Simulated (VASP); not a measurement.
## TiOs: single point with PBE

The system is TiOs, a sheet with vacuum.

```xyz
2
Lattice="2.7091 0.0000 0.0000 -1.3545 2.3461 0.0000 0.0000 0.0000 28.2102" Properties=species:S:1:pos:R:3 pbc="T T T"
Ti    1.3545    0.7820    8.5903
Os    2.7091    0.0000    6.4097
```

* Program: VASP 6.6.1
* Task: single point
* Functional: PBE
* Potentials or basis: VASP PAW PBE potentials, release 64 (Ti_sv, Os)
* Cutoff: 520 eV
* k mesh: 6 × 6 × 1
* Occupations: gaussian, width 0.1 eV
* Spin: no spin polarisation

```yaml
Largest_force: 0.029 eV/Å
Band_gap_on_the_k_mesh: zero (bands 10 and 11 overlap by 0.53 eV)
```

Forces in eV/Å, atoms in the order of the input:
```
Ti   0.000  0.000 -0.029
Os   0.000  0.000  0.029
```

Levels at points of the mesh, in eV from the Fermi level:
```csv
k point,band 8,band 9,band 10,band 11,band 12,band 13
"(0.00, 0.00, 0.00)",-1.74,-1.72,-0.38,0.39,0.39,0.58
"(0.50, 0.00, 0.00)",-1.24,-0.28,0.50,1.25,2.88,3.10
```

Run time: 84 s on 1 thread of Intel Xeon 8481C, on a shared host, peak memory 0.28 GiB.

Caveat: the k points lie up to 0.45 Å⁻¹ apart, too coarse for converged energies and pressures of a metal; spin-orbit coupling is left out, which moves the levels of the heavy elements.
